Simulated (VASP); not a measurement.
## Ti: single point with r2SCAN

Crystal: Ti.

```
Ti
1.0
     4.60000    0.00000    0.00000
    -2.30000    3.98372    0.00000
     0.00000    0.00000    2.82000
Ti
3
Cartesian
  0.0000 0.0000 0.0000
  0.0000 2.6558 1.4100
  2.3000 1.3279 1.4100
```

This isn't the form of Ti at room conditions, which is hcp.

| Property | Result |
| --- | --- |
| Program | VASP 6.6.1 |
| Task | single point |
| Functional | r2SCAN |
| Potentials or basis | VASP PAW PBE potentials, release 64 (Ti_sv) |
| Cutoff | 550 eV |
| k mesh | 6 × 6 × 8 |
| Occupations | fermi-dirac, width 0.1 eV |
| Spin | no spin polarisation |
| Dipole correction | no |
| Further INCAR settings | ALGO = Normal; EDIFF = 1e-06; NBANDS = 25 |

```
Pressure               : -0.9 GPa
Band gap on the k mesh : zero (bands 18 and 19 overlap by 0.16 eV)
```

Stress tensor (GPa, compression positive):
```
-1.50  0.00  0.00
 0.00 -1.50  0.00
 0.00  0.00  0.20
```

Levels at points of the mesh, in eV from the Fermi level:
```
           k point  band 16  band 17  band 18  band 19  band 20  band 21
(0.00, 0.00, 0.00)    -0.78    -0.75    -0.75    -0.01     0.80     1.45
(0.50, 0.00, 0.00)    -0.38    -0.33    -0.33     0.11     0.62     0.88
(0.00, 0.00, 0.50)    -1.91    -1.72    -1.72     1.12     1.12     1.41
(0.50, 0.00, 0.50)    -1.22    -0.81    -0.67     0.49     0.93     0.97
```

Run time: 2.2 min on 1 thread of Intel Xeon 8481C, on a shared host, peak memory 0.2 GiB.

Caveat: the PAW data sets were made with another functional, which shifts forces and pressure a little.
